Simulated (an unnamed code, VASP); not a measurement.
## One calculation of Si2SnGe, two programs

File INCAR:

```
SYSTEM = Si2SnGe
PREC = Accurate
ENCUT = 600
EDIFF = 1E-7
ISMEAR = 0
SIGMA = 0.01
LREAL = .FALSE.
LASPH = .TRUE.
NELM = 60
ALGO = Normal
ISIF = 3
LWAVE = .FALSE.
LCHARG = .FALSE.
GGA = PE
IBRION = 2
NSW = 80
EDIFFG = -0.001
```

File KPOINTS:

```
Automatic mesh
0
G
  12 12 6
  0 0 0
```

The input POSCAR:

```
Si2SnGe
1.0
    4.1210345592      0.0000000000      0.0000000000
    0.0000000000      4.1210345592      0.0000000000
    0.0000000000      0.0000000000      5.8590948847
Si Sn Ge
2 1 1
Direct
    0.5000000000      0.0000000000      0.7683464591
    0.0000000000      0.5000000000      0.2316535409
    0.0000000000      0.0000000000      0.5000000000
    0.5000000000      0.5000000000      0.0000000000
```

Input for the unnamed code:

```yaml
crystal:
  lattice:
    - [4.1210345592, 0.0, 0.0]
    - [0.0, 4.1210345592, 0.0]
    - [0.0, 0.0, 5.8590948847]
  atoms:
    - { symbol: Si, position: [0.5, 0.0, 0.7683464591] }
    - { symbol: Si, position: [0.0, 0.5, 0.2316535409] }
    - { symbol: Sn, position: [0.0, 0.0, 0.5] }
    - { symbol: Ge, position: [0.5, 0.5, 0.0] }
basis:
  ecutwfc: 420
kpoints:
  mp_grid: { grid: [12, 12, 6] }
hamiltonian:
  xc: pbe
scf:
  occupations: { method: gaussian, width: 0.01 }
output:
  forces: true
  stress: true
  eigenvalues: true
  write_density: true
  write_potential: true
  elf: true
  volumetric_format: npy
relax:
  adjacent_minimum: "off"
  f_tol: 0.001
  max_steps: 60
  cell: { stress_tol: 0.01 }
```

Alike in both runs: task relaxation of cell and atoms; functional PBE; k mesh 12 × 12 × 6; occupations gaussian, width 0.01 eV; no spin polarisation.

|  | VASP | unnamed code |
| --- | --- | --- |
| version | VASP 6.6.1 | unnamed code |
| potentials or method | VASP PAW PBE potentials, release 64 (Si, Sn_d, Ge_d) | scalar-relativistic, plane waves, PAW |
| plane-wave cutoff (eV) | 600 | 420 |
| valence electrons in the cell | 36 | 36 |

VASP gave:

- gap on the k mesh at the Fermi level, each at its own relaxed structure (eV): 0.10
- relaxed volume (Å³/atom): 24.86
- relaxed length of the cell vector where the two differ most in proportion (Å): 5.858

Task: What did the unnamed code give for the same quantities?

Result: gap on the k mesh at the Fermi level, each at its own relaxed structure (eV): 0.10; relaxed volume (Å³/atom): 24.88; relaxed length of the cell vector where the two differ most in proportion (Å): 5.860.

How long it took:

|  | unnamed code | VASP |
| --- | --- | --- |
| wall time | 18 s | not given |
| run on | 4 threads | 1 core |
| processor | virtual AMD Turin (Zen 5) | Intel Xeon 6975P-C (Granite Rapids) |
| launch command | `dft run input.yaml --threads 4 --pin off --max-ram 12288MiB --backend cpu --events-out ev --progress --plain --runs-dir out` | `mpirun -np 1 vasp_std > vasp.out` |

Each time is that of a single run on a host shared with other jobs, which can slow it. The unnamed code's time covers its whole relaxation, of 3 steps. The unnamed code was a development build.
